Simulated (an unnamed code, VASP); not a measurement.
Bi: VASP beside the unnamed code

```
Bi
1.0
     3.55798    0.00000    0.00000
    -1.77899    3.08130    0.00000
     0.00000    0.00000   11.62037
Bi
4
Cartesian
  0.0000 0.0000 0.0000
  0.0000 0.0000 5.8102
  0.0000 2.0542 2.9051
  1.7790 1.0271 8.7153
```

Alike in both runs: task relaxation of cell and atoms; functional BLYP; k mesh 10 × 10 × 3; occupations fermi-dirac, width 0.1 eV; no spin polarisation.

|  | VASP | unnamed code |
| --- | --- | --- |
| version | VASP 6.6.1 | unnamed code |
| potentials or method | VASP PAW PBE potentials, release 64 (Bi_d) | plane waves (420 eV) with PAW, scalar-relativistic |
| plane-wave cutoff (eV) | 500 | 420 |
| valence electrons in the cell | 60 | 60 |

```csv
,VASP,unnamed code,unnamed code less VASP
relaxed volume (Å³/atom),34.49,34.40,-0.091
relaxed length of the cell vector where the two differ most in proportion (Å),12.223,12.206,-0.0169
```

VASP's potentials were made for PBE, not for BLYP.

Neither program's run includes spin-orbit coupling.

Cost of the runs:

|  | VASP | unnamed code |
| --- | --- | --- |
| wall time | not given | 20 s |
| run on | 1 core | 2 threads |
| processor | Intel Xeon 8259CL | Arm Neoverse V1 |
| launch command | `mpirun -np 1 vasp_std > vasp.out` | not recorded |

Each run was timed once on a shared host, so it is rough. The unnamed code's time covers its whole relaxation, of 6 steps. The unnamed code was a development build. These times show the scale of the cost.
